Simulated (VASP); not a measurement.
A run of VASP 6.6.1 is set up as follows.

POSCAR

```
Pd
1.0
    1.4570368993      1.4570368993      1.4570368993
   -1.4570368993      1.4570368993      1.4570368993
   -1.4570368993     -1.4570368993      1.4570368993
Pd
1
Direct
    0.0000000000      0.0000000000      0.0000000000
```

File INCAR.step1:

```
SYSTEM = Pd
PREC = Accurate
ENCUT = 550
ISMEAR = -1
SIGMA = 0.1
LREAL = .False.
LASPH = .True.
NELM = 120
NBANDS = 11
GGA = PE
ALGO = Normal
EDIFF = 1E-5
LWAVE = .True.
LCHARG = .False.
GGA_COMPAT = .False.
```

The input INCAR.step2:

```
SYSTEM = Pd
PREC = Accurate
ENCUT = 550
EDIFF = 1E-6
ISMEAR = -1
SIGMA = 0.1
LREAL = .False.
LASPH = .True.
NELM = 120
ALGO = Normal
ISIF = 2
LWAVE = .False.
LCHARG = .True.
METAGGA = R2SCAN
LMIXTAU = .True.
LELF = .True.
LVHAR = .True.
NBANDS = 11
ISTART = 1
GGA_COMPAT = .False.
```

KPOINTS

```
regular mesh
0
Gamma
  12 12 12
  0 0 0
```

Potentials or basis: VASP PAW PBE potentials, release 64 (Pd).

Command:

```console
$ cat potpaw_PBE.64/Pd/POTCAR > POTCAR
$ cp INCAR.step1 INCAR
$ mpirun -np 1 vasp_std > vasp.out
$ cp INCAR.step2 INCAR
$ mpirun -np 1 vasp_std > vasp.out
```

Predict the band gap on the k mesh.

zero (bands 5 and 6 overlap by 2.45 eV).

Predict the pressure.

61.8 GPa.

Caveat: the cell stands under pressure; the PAW data sets were made with another functional, which shifts forces and pressure a little.

Time and hardware: the r2SCAN single point behind this needed 30 s of wall time on one MPI rank of Intel Xeon 8481C. The host was shared, so the time is rough.
